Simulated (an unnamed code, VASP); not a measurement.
# One calculation of C, two programs

```
CELL_PARAMETERS angstrom
2.52371 0.00000 0.00000
-1.26186 2.18560 0.00000
0.00000 0.00000 4.15936
ATOMIC_POSITIONS crystal
C 0.33333 0.66667 0.99968
C 0.66667 0.33333 0.49968
C 0.33333 0.66667 0.37432
C 0.66667 0.33333 0.87432
```

Change from the starting cell: strained cell.

Alike in both runs: task relaxation of the atoms; functional PBEsol; k mesh 9 × 9 × 6; occupations gaussian, width 0.02 eV; no spin polarisation.

|  | VASP | unnamed code |
| --- | --- | --- |
| version | VASP 6.6.1 | unnamed code |
| potentials or method | VASP PAW PBE potentials, release 64 (C) | scalar-relativistic, plane waves, PAW |
| plane-wave cutoff (eV) | 520 | 420 |
| valence electrons in the cell | 16 | 16 |

```csv
,VASP,unnamed code,unnamed code less VASP
"gap on the k mesh at the Fermi level, each at its own relaxed structure (eV)",3.14,3.15,+0.019
```

VASP's potentials were made for PBE, not for PBEsol, and the unnamed code warns of the same on its side. The unnamed code's warnings: stress scf threshold loose.

Noted on VASP's run: the relaxation stopped at its first step, so nothing moved.

Run times:

|  | VASP | unnamed code |
| --- | --- | --- |
| wall time | not given | 0.48 s |
| run on | 1 core | 8 threads |
| processor | Intel Xeon 8259CL | Arm Neoverse V1 |
| launch command | `mpirun -np 1 vasp_std > vasp.out` | `dft run input.yaml --threads 8 --pin off --max-ram 22528MiB --backend cpu --events-out ev --progress --plain --runs-dir out` |

Each time is that of a single run on a shared host, so it is rough. The unnamed code's time covers its whole relaxation, of 2 steps. The unnamed code was a development build. These times show the scale of the cost.
